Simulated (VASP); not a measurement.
# Be2Se3 (P-6m2) in VASP: a series of runs

The runs below take Be2Se3 through relaxation of cell and atoms, single point, with PBE.

All numbers are computed with VASP 6.6.1; they aren't measurements. Logs are shortened: lines on timing, memory, paths and dates and some standing lists are left out, and cuts for length are marked.

### 1 The cell of the first run

The structure is hexagonal, space group P-6m2 (No. 187). The conventional cell has a = 4.089 Å, b = 4.089 Å, c = 7.134 Å, α = 90.00°, β = 90.00°, γ = 120.00°. Within 2.3 Å of Be (site symmetry 3m) lie 1 Be at 1.71 Å. Se (site symmetry -6m2) has 3 Se at 2.36 Å within 3.1 Å. Within 3.3 Å of Se (site symmetry -6m2) lie 6 Be at 2.51 Å. Se (site symmetry -6m2) has 3 Se at 2.36 Å and 2 Be at 2.71 Å within 3.1 Å.

The cell was generated, and may not be a known phase.

### 2 Relaxation of cell and atoms, PBE

Input file INCAR:

```
PREC = Accurate
ENCUT = 600
EDIFF = 1E-7
ISMEAR = 0
SIGMA = 0.2
LREAL = False
LASPH = True
NELM = 120
ALGO = Normal
ISIF = 3
LWAVE = False
LCHARG = False
GGA = PE
IBRION = 2
NSW = 36
EDIFFG = -0.08
GGA_COMPAT = False
NELMIN = 4
```

Input file KPOINTS:

```
regular mesh
0
Gamma
  5 5 3
```

Input file POSCAR:

```
Be2Se3
1.0
    4.0889901100      0.0000000000      0.0000000000
   -2.0444950600      3.5411693100      0.0000000000
    0.0000000000      0.0000000000      7.1341380800
Be Se
2 3
Direct
    0.0000000000      0.0000000000      0.8798724600
    0.0000000000      0.0000000000      0.1201275400
    0.6666666700      0.3333333300      0.5000000000
    0.6666666700      0.3333333300      0.0000000000
    0.0000000000      0.0000000000      0.5000000000
```

Potentials or basis: VASP PAW PBE potentials, release 64 (Be, Se).

On the command line:

```console
> cat potpaw_PBE.64/Be/POTCAR potpaw_PBE.64/Se/POTCAR > POTCAR
> mpirun -np 1 vasp_std > vasp.out
```

OUTCAR:

```text
PREC = Accurate
   ENCUT = 600
   EDIFF = 1E-7
   ISMEAR = 0
   LREAL = False
   LASPH = True
   NELM = 120
   ISIF = 3
   GGA = PE
   IBRION = 2
   NSW = 36
   EDIFFG = -0.08
   NELMIN = 4

 ion  position               nearest neighbor table
   1  0.000  0.000  0.880-   2 1.71   4 2.51   4 2.51   4 2.51
   2  0.000  0.000  0.120-   1 1.71   4 2.51   4 2.51   4 2.51
   3  0.667  0.333  0.500-   5 2.36   5 2.36   5 2.36
   4  0.667  0.333  0.000-   1 2.51   2 2.51   1 2.51   2 2.51   1 2.51   2 2.51
   5  0.000  0.000  0.500-   3 2.36   3 2.36   3 2.36

  LATTYP: Found a hexagonal cell.
 ALAT       =     4.0889901100
 C/A-ratio  =     1.7447188396

  Lattice vectors:

 A1 = (   4.0889901100,   0.0000000000,   0.0000000000)
 A2 = (  -2.0444950600,   3.5411693100,   0.0000000000)
 A3 = (   0.0000000000,   0.0000000000,   7.1341380800)

Analysis of symmetry for initial positions (statically):
=====================================================================
 Subroutine PRICEL returns:
 Original cell was already a primitive cell.

 Routine SETGRP: Setting up the symmetry group for a
 hexagonal supercell.

 Subroutine GETGRP returns: Found 12 space group operations
 (whereof 12 operations were pure point group operations)
 out of a pool of 24 trial point group operations.

The static configuration has the point symmetry D_3h.

Analysis of symmetry for dynamics (positions and initial velocities):
=====================================================================
 Subroutine PRICEL returns:
 Original cell was already a primitive cell.

 Routine SETGRP: Setting up the symmetry group for a
 hexagonal supercell.

 Subroutine GETGRP returns: Found 12 space group operations
 (whereof 12 operations were pure point group operations)
 out of a pool of 24 trial point group operations.

The dynamic configuration has the point symmetry D_3h.

 Subroutine INISYM returns: Found 12 space group operations
 (whereof 12 operations are pure point group operations),
 and found     1 'primitive' translations

----------------------------------------------------------------------------------------

                                     Primitive cell

  volume of cell :     103.3009

  direct lattice vectors                    reciprocal lattice vectors
     4.088990110  0.000000000  0.000000000     0.244559163  0.141196299  0.000000000
    -2.044495060  3.541169310  0.000000000     0.000000000  0.282392598  0.000000000
     0.000000000  0.000000000  7.134138080     0.000000000  0.000000000  0.140171102

  length of vectors
     4.088990110  4.088990112  7.134138080     0.282392598  0.282392598  0.140171102

  position of ions in fractional coordinates (direct lattice)
     0.000000000  0.000000000  0.879872460
     0.000000000  0.000000000  0.120127540
     0.666666670  0.333333330  0.500000000
     0.666666670  0.333333330  0.000000000
     0.000000000  0.000000000  0.500000000

  ion indices of the primitive-cell ions
   primitive index   ion index
                 1           1
                 2           2
                 3           3
                 4           4
                 5           5

----------------------------------------------------------------------------------------

 KPOINTS: regular mesh

Automatic generation of k-mesh.
 Grid dimensions read from file:
 generate k-points for:    5    5    3

 Generating k-lattice:

  Cartesian coordinates                     Fractional coordinates (reciprocal lattice)
     0.048911833  0.028239260  0.000000000     0.200000000  0.000000000  0.000000000
     0.000000000  0.056478520  0.000000000     0.000000000  0.200000000  0.000000000
     0.000000000  0.000000000  0.046723701     0.000000000  0.000000000  0.333333333

  Length of vectors
     0.056478520  0.056478520  0.046723701

  Shift w.r.t. Gamma in fractional coordinates (k-lattice)
     0.000000000  0.000000000  0.000000000

 Subroutine IBZKPT returns following result:
 ===========================================

 Found     10 irreducible k-points:

 Following reciprocal coordinates:
            Coordinates               Weight
  0.000000  0.000000  0.000000      1.000000
  0.200000 -0.000000  0.000000      6.000000
  0.400000 -0.000000  0.000000      6.000000
  0.200000  0.200000  0.000000      6.000000
  0.400000  0.200000  0.000000      6.000000
  0.000000  0.000000  0.333333      2.000000
  0.200000 -0.000000  0.333333     12.000000
  0.400000 -0.000000  0.333333     12.000000
  0.200000  0.200000  0.333333     12.000000
  0.400000  0.200000  0.333333     12.000000
   k-points           NKPTS =     10   k-points in BZ     NKDIM =     10   number of bands    NBANDS=     15
   number of dos      NEDOS =    301   number of ions     NIONS =      5
   total plane-waves  NPLWV =  77760
   dimension x,y,z NGX =    36 NGY =   36 NGZ =   60
   dimension x,y,z NGXF=    72 NGYF=   72 NGZF=  120
   ions per type =               2   3
   NGX,Y,Z   is equivalent  to a cutoff of  14.64, 14.64, 13.98 a.u.
   NGXF,Y,Z  is equivalent  to a cutoff of  29.27, 29.27, 27.96 a.u.
 SYSTEM =  unknown system
   PREC   = accura    normal or accurate (medium, high low for compatibility)
   ISTART =      0    job   : 0-new  1-cont  2-samecut
   ICHARG =      2    charge: 1-file 2-atom 10-const
   ISPIN  =      1    spin polarized calculation?
   LNONCOLLINEAR =      F non collinear calculations
   LSORBIT =      F    spin-orbit coupling
   LASPH  =      T    aspherical Exc in radial PAW
   ENCUT  =  600.0 eV  44.10 Ry    6.64 a.u.   8.17  8.17 14.25*2*pi/ulx,y,z
   NELM   =    120;   NELMIN=  4; NELMDL= -5     # of ELM steps
   EDIFF  = 0.1E-06   stopping-criterion for ELM
   LREAL  =      F    real-space projection
   EDIFFG = -.8E-01   stopping-criterion for IOM
   NSW    =     36    number of steps for IOM
   IBRION =      2    ionic relax: 0-MD 1-quasi-New 2-CG
   NFREE  =      1    steps in history (QN), initial steepest desc. (CG)
   ISIF   =      3    stress and relaxation
   ISYM   =      2    0-nonsym 1-usesym 2-fastsym
   POTIM  = 0.5000    time-step for ionic-motion
   TEBEG  =    0.0;   TEEND  =   0.0 temperature during run
   PSTRESS=    0.0 pullay stress
   NELECT =      22.0000    total number of electrons
   NUPDOWN=      -1.0000    fix difference up-down
   EMIN   =  10.00;   EMAX   =-10.00  energy-range for DOS
   EFERMI =   0.00;   METHOD = LEGACY
   ISMEAR =     0;   SIGMA  =   0.20  broadening in eV -4-tet -1-fermi 0-gaus
   EFERMI_NEDOS =   21; number of points for ismear=-14 and -15
   IALGO  =     38    algorithm
   IMIX   =      4    mixing-type and parameters
     AMIX     =   0.40;   BMIX     =  1.00
     AMIX_MAG =   1.60;   BMIX_MAG =  1.00
  volume/ion in A,a.u.               =      20.66       139.42
  Fermi-wavevector in a.u.,A,eV,Ry     =   0.977645  1.847480 13.004296  0.955789
  Thomas-Fermi vector in A             =   2.108358
   LORBIT       =      0    0 simple, 1 ext, 2 COOP (PROOUT), +10 PAW based schemes
   GGA     = PE    functional components
   LHFCALC =     F    Hartree Fock is set to
   AEXX    =    0.0000 exact exchange contribution
   IVDW    =     0    specifies the selected vdW correction
   LEPSILON=     F    determine dielectric tensor
   LRPA    =     F    only Hartree local field effects (RPA)
 conjugate gradient relaxation of ions
 non-spin polarized calculation
 Gauss-broadening in eV      SIGMA  =   0.20
  energy-cutoff  :      600.00
  volume of cell :      103.30
 maximum number of plane-waves:      3467
 NGX is ok and might be reduce to    36

--------------------------------------- Ionic step        1  -------------------------------------------

 number of electron      21.9999999 magnetization

 Free energy of the ion-electron system (eV)
  ---------------------------------------------------
  ext. energy  EPLUGINS =         0.00000000
  ---------------------------------------------------
  free energy    TOTEN  =       -13.65892444 eV

  energy without entropy =      -13.59159646  energy(sigma->0) =      -13.62526045

------------------------ aborting loop because EDIFF is reached ----------------------------------------

  FORCE on cell =-STRESS in cart. coord.  units (eV):
  Direction    XX          YY          ZZ          XY          YZ          ZX
  --------------------------------------------------------------------------------------
  -------------------------------------------------------------------------------------
  Total        8.0886969      8.0886969      2.8969067     -0.0000000     -0.0000000      0.0000000
  in kB      125.4541061    125.4541060     44.9304569     -0.0000002     -0.0000000      0.0000000
  external PRESSURE =      98.6128897 kB  Pullay stress =       0.0000000 kB
[... 98 lines left out ...]
  FREE ENERGIE OF THE ION-ELECTRON SYSTEM (eV)
  ---------------------------------------------------
  free  energy   TOTEN  =       -14.7323634924 eV

  energy  without entropy=      -14.6616362369  energy(sigma->0) =      -14.69699986

[... ionic steps 4 to 11 ...]

--------------------------------------- Ionic step       12  -------------------------------------------

 number of electron      22.0000003 magnetization

------------------------ aborting loop because EDIFF is reached ----------------------------------------

  FORCE on cell =-STRESS in cart. coord.  units (eV):
  Direction    XX          YY          ZZ          XY          YZ          ZX
  --------------------------------------------------------------------------------------
  -------------------------------------------------------------------------------------
  Total        0.5901605      0.5901605      2.4189632     -0.0000000      0.0000000      0.0000000
  in kB        8.4882339      8.4882339     34.7917623     -0.0000000      0.0000000      0.0000000
  external PRESSURE =      17.2560767 kB  Pullay stress =       0.0000000 kB
[... 63 lines left out ...]
  energy  without entropy=      -15.2617591935  energy(sigma->0) =      -15.27287650

--------------------------------------- Ionic step       14  -------------------------------------------

 number of electron      22.0000002 magnetization

 Free energy of the ion-electron system (eV)
  ---------------------------------------------------
  ext. energy  EPLUGINS =         0.00000000
  ---------------------------------------------------
  free energy    TOTEN  =       -15.29268210 eV

  energy without entropy =      -15.27109131  energy(sigma->0) =      -15.28188670

 E-fermi :   2.9933     XC(G=0):  -8.5427

 val. band max:        2.8012673637   @ k =   0.4000  -0.0000   0.0000
 cond. band min:       3.1761901722   @ k =   0.2000  -0.0000   0.0000
 fundamental gap:      0.3749228085
 Fermi energy:         2.9933073994

 k-point     1 :       0.0000    0.0000    0.0000
  band No.  band energies     occupation
      1     -12.7609      2.00000
      2     -10.1124      2.00000
      3      -7.9913      2.00000
      4      -3.9251      2.00000
      5      -2.0843      2.00000
      6      -2.0843      2.00000
      7       0.0222      2.00000
      8       0.5438      2.00000
      9       0.5660      2.00000
     10       0.5660      2.00000
     11       2.4084      1.99996
     12       2.4084      1.99996
     13       3.7590      0.00000
     14       5.7713      0.00000
     15       5.7713      0.00000
[... 192 lines left out ...]
  FREE ENERGIE OF THE ION-ELECTRON SYSTEM (eV)
  ---------------------------------------------------
  free  energy   TOTEN  =       -15.2926820961 eV

  energy  without entropy=      -15.2710913067  energy(sigma->0) =      -15.28188670

 reached required accuracy - stopping structural energy minimisation
```

It took 5.2 min on 1 thread of Intel Xeon (Emerald Rapids), shared host; peak memory 0.27 GiB.

Results:

```
Free energy                           : -15.2927 eV
Relaxed volume                        : 22.92 Å³/atom
Relaxed cell                          : a = 4.584 Å, b = 4.584 Å, c = 6.298 Å, α = 90.00°, β = 90.00°, γ = 120.00°
Space group after relaxing (to 0.1 Å) : P-6m2 (No. 187)
Energy gained by relaxing             : 326.8 meV/atom
Ionic steps                           : 14
Pressure after relaxing               : 0.1 GPa
Largest force after relaxing          : 0.052 eV/Å
Band gap on the k mesh                : zero (bands 11 and 12 overlap by 1.44 eV)
```

Forces on the atoms (eV/Å):
```
Be   0.000  0.000  0.052
Be   0.000  0.000 -0.052
Se   0.000  0.000  0.000
Se   0.000  0.000  0.000
Se   0.000  0.000  0.000
```

Stress tensor (GPa, compression positive):
```
 0.21  0.00  0.00
 0.00  0.21  0.00
 0.00  0.00 -0.11
```

Step by step:
```csv
step,energy change (eV),largest force (eV/Å),pressure (GPa),volume (Å³)
1,0.0000,4.1479,9.86,103.30
2,-1.0531,0.0307,-3.09,123.41
3,-1.0734,0.2340,-1.89,120.05
4,-1.2700,0.4419,-1.36,116.92
5,-1.3257,0.5219,-0.72,115.22
6,-1.5155,0.5752,0.92,111.65
7,-0.9160,0.7667,9.31,103.83
8,-1.5751,0.5718,1.80,110.15
9,-1.5808,0.4663,2.58,109.11
10,-1.5830,0.4984,2.35,109.39
11,-1.5539,0.6101,1.29,114.36
12,-1.6105,0.0525,1.73,111.39
13,-1.6251,0.1093,-0.81,116.64
14,-1.6338,0.0519,0.10,114.59
```

Final structure:
```yaml
crystal:
  lattice:
    - [4.58351, 0.00000, 0.00000]
    - [-2.29175, 3.96943, 0.00000]
    - [0.00000, 0.00000, 6.29825]
  atoms:
    - { symbol: Be, position: [0.00000, 0.00000, 0.84053] }
    - { symbol: Be, position: [0.00000, 0.00000, 0.15947] }
    - { symbol: Se, position: [0.66667, 0.33333, 0.50000] }
    - { symbol: Se, position: [0.66667, 0.33333, 0.00000] }
    - { symbol: Se, position: [0.00000, 0.00000, 0.50000] }
```

Caveat: the relaxation stopped at a loose force limit of 0.08 eV/Å, so its end isn't a converged minimum.

### 3 Single point, PBE

This run uses another cell than the first one, of 22.29 Å³/atom.

Input file INCAR:

```
SYSTEM = Be2Se3
PREC     = Accurate       ! precision mode
ENCUT    = 600            ! plane-wave cutoff, eV
EDIFF    = 1E-6           ! SCF threshold, eV
ISMEAR   = 0              ! smearing method
SIGMA    = 0.2            ! smearing width, eV
LREAL    = .FALSE.        ! projectors in reciprocal space
LASPH    = .TRUE.         ! aspherical terms in the spheres
NELM     = 120            ! most SCF steps
ALGO     = Normal         ! electronic algorithm
ISIF     = 2              ! what is computed and relaxed
LWAVE    = .FALSE.        ! write WAVECAR
LCHARG   = .TRUE.         ! write CHGCAR
GGA      = PE             ! functional
LELF     = .TRUE.         ! ELF
LVHAR    = .TRUE.       
NBANDS   = 19             ! bands
GGA_COMPAT= .FALSE.
```

Input file KPOINTS:

```
regular mesh
0
G
  4 4 3
  0 0 0
```

Input file POSCAR:

```
Be2Se3
1.0
    3.6528076205      0.0000000000      0.0000000000
   -1.8264038103      3.1634241945      0.0000000000
    0.0000000000      0.0000000000      9.6437619715
Be Se
2 3
Direct
    0.0000000000      0.0000000000      0.5000000000
    0.0000000000      0.0000000000      0.0000000000
    0.3333333333      0.6666666667      0.1296215396
    0.3333333333      0.6666666667      0.8703784604
    0.3333333333      0.6666666667      0.5000000000
```

Potentials or basis: VASP PAW PBE potentials, release 64 (Be, Se).

On the command line:

```console
> cat potpaw_PBE.64/Be/POTCAR potpaw_PBE.64/Se/POTCAR > POTCAR
> mpirun -np 1 vasp_std > vasp.out
```

Run time: 25 s. Hardware: 1 thread of Intel Xeon 8481C, shared host; peak memory 0.24 GiB.

It converged, with:

| Property | Result |
| --- | --- |
| Free energy | -19.1300 eV |
| Pressure | 0.4 GPa |
| Largest force | 0.060 eV/Å |
| Band gap on the k mesh | zero (bands 11 and 12 overlap by 0.02 eV) |

Forces on the atoms (eV/Å):
```
Be   0.000  0.000  0.000
Be   0.000  0.000  0.000
Se   0.000  0.000  0.060
Se   0.000  0.000 -0.060
Se   0.000  0.000  0.000
```

Stress tensor (GPa, compression positive):
```
0.26 0.00 0.00
0.00 0.26 0.00
0.00 0.00 0.58
```

Levels at points of the mesh, in eV from the Fermi level:
| k point | band 7 | band 8 | band 9 | band 10 | band 11 | band 12 | band 13 | band 14 | band 15 | band 16 |
| --- | --- | --- | --- | --- | --- | --- | --- | --- | --- | --- |
| (0.00, 0.00, 0.00) | -3.32 | -2.26 | -2.26 | 0.12 | 0.12 | 0.20 | 1.62 | 2.31 | 3.35 | 3.35 |
| (0.50, 0.00, 0.00) | -4.71 | -4.16 | -3.59 | -3.30 | -0.79 | 1.23 | 1.33 | 1.76 | 2.11 | 3.35 |

Caveat: the k points lie up to 0.50 Å⁻¹ apart; semilocal functionals underestimate gaps, and a narrow one can read as zero; this functional lacks dispersion, which binds layers or chains, so the pressure and a relaxed spacing across them are unreliable.

The gap in the log of VASP goes by the Fermi energy; the results here count the filled bands.